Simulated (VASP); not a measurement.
The system is HfGe (CsCl type).

```
Hf Ge
1.0
     2.86531    0.00000    0.00000
     0.00000    2.86531    0.00000
     0.00000    0.00000    2.86531
Hf Ge
1 1
Direct
  0.00000 0.00000 0.00000
  0.50000 0.50000 0.50000
```

Base run:

| Item | Value |
| --- | --- |
| Program | VASP 6.6.1 |
| Functional | PBEsol |
| Dispersion | D4 |
| Potentials or basis | VASP PAW PBE potentials, release 64 (Hf_pv, Ge_d) |
| Cutoff | 500 eV |
| k mesh | 13 × 13 × 13 |
| Occupations | fermi-dirac, width 0.05 eV |
| Spin | no spin polarisation |

Its results: band gap on the k mesh zero (bands 12 and 13 overlap by 4.70 eV); pressure 127.6 GPa.

Task: The run is repeated on the same cell with these changes: dispersion from D4 to none; further incar settings from ALGO = Normal; EDIFF = 1e-06; NBANDS = 19; ISYM = 0 to ALGO = Normal; EDIFF = 1e-06; NBANDS = 19. What comes out?

Result: Band gap on the k mesh zero (bands 12 and 13 overlap by 4.70 eV); pressure 130.8 GPa.

Caveats: the cell stands under pressure; the PAW data sets were made with another functional, which shifts forces and pressure a little; spin-orbit coupling is left out, which moves the levels of the heavy elements.

Wall-clock times with 2 atoms in the input: PBEsol single point, 16 s; PBEsol+D4 single point, 3.3 min. They ran on one MPI rank of Intel Xeon 8259CL. Launch command: `mpirun -np 1 vasp_std > vasp.out`. The times give a sense of scale, and aren't a controlled comparison. The hosts were shared, so the times are rough.
